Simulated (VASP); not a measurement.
MnS:

```xyz
2
Lattice="0.0000 2.6045 2.6045 2.6045 0.0000 2.6045 2.6045 2.6045 0.0000" Properties=species:S:1:pos:R:3 pbc="T T T"
Mn    0.0000    0.0000    0.0000
S     2.6045    2.6045    2.6045
```

| Quantity | Value |
| --- | --- |
| Program | VASP 6.6.1 |
| Task | relaxation of cell and atoms |
| Functional | PBEsol |
| Dispersion | D3(BJ) |
| Potentials or basis | VASP PAW PBE potentials, release 64 (Mn_pv, S) |
| Cutoff | 600 eV |
| k mesh | 9 × 9 × 9 |
| Occupations | fermi-dirac, width 0.05 eV |
| Spin | collinear spin, ferromagnetic start |
| Starting moments | [4.0, 0.0] μB |

At the start: pressure -10.5 GPa; volume 17.67 Å³/atom.

Where does the relaxation end?

Over 4 steps the energy falls by 6.5 meV/atom and the volume is 14.40 Å³/atom (-18.5 %); space group Fm-3m (No. 225, to 0.1 Å) before and after; moment 3.93 μB per cell.

Step by step:
```
step  energy change (eV)  largest force (eV/Å)  pressure (GPa)  volume (Å³)
   1              0.0000                0.0000          -10.50        35.33
   2             -0.0034                0.0000           -3.15        29.74
   3             -0.0051                0.0000            2.99        27.99
   4             -0.0129                0.0000            0.02        28.81
```

Final structure:
```cif
data_structure
_symmetry_space_group_name_H-M 'P 1'
_symmetry_Int_Tables_number 1
_cell_length_a 3.4410
_cell_length_b 3.4410
_cell_length_c 3.4410
_cell_angle_alpha 60.000
_cell_angle_beta 60.000
_cell_angle_gamma 60.000
_cell_volume 28.81
loop_
_atom_site_label
_atom_site_type_symbol
_atom_site_fract_x
_atom_site_fract_y
_atom_site_fract_z
_atom_site_occupancy
Mn1 Mn 0.00000 0.00000 0.00000 1
S1 S 0.50000 0.50000 0.50000 1
```

Caveat: the volume moved by over 15 % at a fixed basis, so the end points are rough; the PAW data sets were made with another functional, which shifts forces and pressure a little; a cell with one magnetic atom can't hold antiferromagnetic order, which such compounds often take.

Time and hardware: the PBEsol+D3(BJ) cell relaxation behind this (2 atoms in its input) took 63 s (wall time) on one MPI rank of AMD EPYC 9R45 (Zen 5). Launch command: `mpirun -np 1 vasp_std > vasp.out`. The host was shared with other jobs.
